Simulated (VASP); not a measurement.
Set up this calculation in VASP 6.6.1, as the native input.

```
Task                   : single point
Functional             : PBE
Potentials or basis    : VASP PAW PBE potentials, release 64 (Co, Al)
Cutoff                 : 520 eV
k mesh                 : 15 × 15 × 15
Occupations            : fermi-dirac, width 0.05 eV
Spin                   : no spin polarisation
Dipole correction      : no
Further INCAR settings : ALGO = Normal; EDIFF = 1e-06; NBANDS = 13
```

The structure of AlCo (rocksalt type) lies in POSCAR:

```
AlCo
1.0
    0.0000000000      2.2227257503      2.2227257503
    2.2227257503      0.0000000000      2.2227257503
    2.2227257503      2.2227257503      0.0000000000
Co Al
1 1
Direct
    0.0000000000      0.0000000000      0.0000000000
    0.5000000000      0.5000000000      0.5000000000
```

The input as run:

INCAR

```
PREC     = Accurate       # precision mode
ENCUT    = 520            # plane-wave cutoff, eV
EDIFF    = 1E-6           # SCF threshold, eV
ISMEAR   = -1             # smearing method
SIGMA    = 0.05           # smearing width, eV
LREAL    = F              # projectors in reciprocal space
LASPH    = T              # aspherical terms in the spheres
NELM     = 60             # most SCF steps
ALGO     = Normal         # electronic algorithm
ISIF     = 2              # what is computed and relaxed
LWAVE    = F              # write WAVECAR
LCHARG   = F              # write CHGCAR
GGA      = PE             # functional
NBANDS   = 13             # bands
```

KPOINTS

```
Automatic mesh
0
Gamma
  15 15 15
```

Potentials or basis: VASP PAW PBE potentials, release 64 (Co, Al).

Run with:

```sh
$ cat potpaw_PBE.64/Co/POTCAR potpaw_PBE.64/Al/POTCAR > POTCAR
$ mpirun -np 1 vasp_std > vasp.out
```

It gave:

| Item | Value |
| --- | --- |
| Pressure | 42.7 GPa |
| Band gap on the k mesh | zero (bands 6 and 7 overlap by 0.12 eV) |

Caveat: the cell stands under pressure; the run has no spin polarisation.

It took 49 s on 1 thread of Intel Xeon 8259CL, on a shared host, peak memory 0.16 GiB.
